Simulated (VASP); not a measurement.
Here is a VASP 6.6.1 calculation.

File INCAR:

```
PREC = Accurate ; ENCUT = 520
EDIFF = 1E-6 ; ISMEAR = -1
SIGMA = 0.1 ; LREAL = F
LASPH = T ; NELM = 60
ALGO = Normal ; ISIF = 2
LWAVE = F ; LCHARG = T
LELF = T ; LVHAR = T
NBANDS = 10
```

Contents of KPOINTS:

```
regular mesh
0
Gamma
  16 16 16
```

Contents of POSCAR:

```
Co
1.0
    2.1319629860      0.0000000000      0.0000000000
    0.0000000000      2.1319629860      0.0000000000
    0.0000000000      0.0000000000      2.1319629860
Co
1
Direct
    0.0000000000      0.0000000000      0.0000000000
```

Potentials or basis: VASP PAW LDA potentials, release 64 (Co).

Launch:

```console
$ cat potpaw_LDA.64/Co/POTCAR > POTCAR
$ mpirun -np 1 vasp_std > vasp.out
```

Estimate the band gap on the k mesh.

zero (an odd number of electrons rules out a gap without spin polarisation).

Predict the pressure.

37.0 GPa.

Caveat: the cell stands under pressure; the run has no spin polarisation. Spin polarisation is off, so any magnetic state and its effect on volume and gap are missing.

Cost: the LDA single point behind this took 13 s of wall time on one MPI rank of Intel Xeon 8259CL. The host was shared with other jobs.
